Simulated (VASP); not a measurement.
Write the native input for VASP 6.6.1 that does the following.

* Task: single point
* Functional: PBEsol
* Potentials or basis: VASP PAW PBE potentials, release 64 (B, Bi_d)
* Cutoff: 500 eV
* k mesh: 6 × 6 × 4
* Occupations: methfessel-paxton, width 0.05 eV
* Spin: no spin polarisation
* Dipole correction: no
* Further INCAR settings: ALGO = Normal; EDIFF = 1e-06; NBANDS = 26

The structure of BiB lies in POSCAR:

```
BiB
1.0
    3.8655765066      0.0000000000      0.0000000000
   -1.9327882533      3.3476874550      0.0000000000
    0.0000000000      0.0000000000      6.3754468436
B Bi
2 2
Direct
    0.3333333333      0.6666666667      0.0002433706
    0.6666666667      0.3333333333      0.5002433706
    0.3333333333      0.6666666667      0.3747566294
    0.6666666667      0.3333333333      0.8747566294
```

These files were run (other wordings do the same):

INCAR

```
  ALGO = Normal
  EDIFF = 1E-6
  ENCUT = 500
  GGA = PS
  GGA_COMPAT = F
  ISIF = 2
  ISMEAR = 1
  LASPH = T
  LCHARG = F
  LREAL = F
  LWAVE = F
  NBANDS = 26
  NELM = 120
  PREC = Accurate
  SIGMA = 0.05
```

KPOINTS

```
k-points
0
Gamma
  6 6 4
```

Potentials or basis: VASP PAW PBE potentials, release 64 (B, Bi_d).

The run is started by

```bash
$ cat potpaw_PBE.64/B/POTCAR potpaw_PBE.64/Bi_d/POTCAR > POTCAR
$ mpirun -np 1 vasp_std > vasp.out
```

It gave:

```yaml
Pressure: -1.6 GPa
Largest_force: 0.010 eV/Å
Band_gap_on_the_k_mesh: 0.05 eV
```

Caveat: the structure was generated, so it needn't be the stable form of BiB; the PAW data sets were made with another functional, which shifts forces and pressure a little; spin-orbit coupling is left out, which moves the levels of the heavy elements.

It took 32 s on 1 thread of Intel(R) Xeon(R) Processor (Emerald Rapids), with other jobs on the host, peak memory 0.2 GiB.
